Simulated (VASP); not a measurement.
Crystal: KRb.

```xyz
2
Lattice="4.4376 0.0000 0.0000 0.0000 4.4376 0.0000 0.0000 0.0000 4.4376" Properties=species:S:1:pos:R:3 pbc="T T T"
K     2.2188    2.2188    2.2188
Rb    0.0000    0.0000    0.0000
```

The cell was generated, and may not be a known phase.

| Property | Result |
| --- | --- |
| Program | VASP 6.6.1 |
| Task | relaxation of cell and atoms |
| Functional | PBE |
| Potentials or basis | VASP PAW PBE potentials, release 64 (K_sv, Rb_sv) |
| Cutoff | 500 eV |
| k mesh | 5 × 5 × 5 |
| Occupations | gaussian, width 0.2 eV |
| Spin | no spin polarisation |

At the start: pressure 6.2 GPa; volume 43.69 Å³/atom.

How do energy, volume and symmetry change on relaxing?

Over 4 steps the energy falls by 458.3 meV/atom and the volume is 78.28 Å³/atom (+79.2 %); space group Pm-3m (No. 221, to 0.1 Å) before and after.

Step by step:
| step | energy change (eV) | largest force (eV/Å) | pressure (GPa) | volume (Å³) |
| --- | --- | --- | --- | --- |
| 1 | 0.0000 | 0.0000 | 6.21 | 87.39 |
| 2 | -0.6026 | 0.0000 | 2.60 | 110.60 |
| 3 | -0.8812 | 0.0000 | 0.63 | 141.24 |
| 4 | -0.9165 | 0.0000 | 0.15 | 156.56 |

Final structure:
```xyz
2
Lattice="5.3896 0.0000 0.0000 0.0000 5.3896 0.0000 0.0000 0.0000 5.3896" Properties=species:S:1:pos:R:3 pbc="T T T"
K     2.6948    2.6948    2.6948
Rb    0.0000    0.0000    0.0000
```

Caveat: the volume moved by over 15 % at a fixed basis, so the end points are rough.

The PBE cell relaxation behind this (2 atoms in its input) took 35 s of wall time on one MPI rank of Intel Xeon 8481C. Command: `mpirun -np 1 vasp_std > vasp.out`. The host was shared with other jobs.
